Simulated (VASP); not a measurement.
Input of a VASP 6.6.1 run:

File INCAR:

```
PREC = Accurate
ENCUT = 500
EDIFF = 1E-6
ISMEAR = -5
SIGMA = 0.1
LREAL = False
LASPH = True
NELM = 120
ALGO = Normal
ISIF = 2
LWAVE = False
LCHARG = False
GGA = PS
IVDW = 12
NBANDS = 13
GGA_COMPAT = False
```

Contents of KPOINTS:

```
regular mesh
0
Gamma
  11 11 11
```

The input POSCAR:

```
Sn
1.0
   -1.8598577600      1.9126500250      2.5189025600
    1.8598577600     -1.9126500250      2.5189025600
    1.8598577600      1.9126500250     -2.5189025600
Sn
1
Direct
    0.0000000000      0.0000000000      0.0000000000
```

Potentials or basis: VASP PAW PBE potentials, release 64 (Sn_d).

The run is started by

```bash
$ cat potpaw_PBE.64/Sn_d/POTCAR > POTCAR
$ mpirun -np 1 vasp_std > vasp.out
```

(1) Estimate the band gap on the k mesh.

(2) Predict the pressure.

(3) Estimate the dispersion energy per atom.

Results:

(1) zero (bands 7 and 8 overlap by 6.68 eV).

(2) -5.2 GPa.

(3) -0.417 eV.

Caveat: the cell stands under tension; the PAW data sets were made with another functional, which shifts forces and pressure a little; spin-orbit coupling is left out, which moves the levels of the heavy elements; tetrahedron occupations give inexact forces and stress in metals.

Cost: the PBEsol+D3(BJ) single point behind this took 58 s of wall time on one MPI rank of Intel Xeon Platinum 8259CL (Skylake/Cascade Lake). The host was shared, so the time is rough.
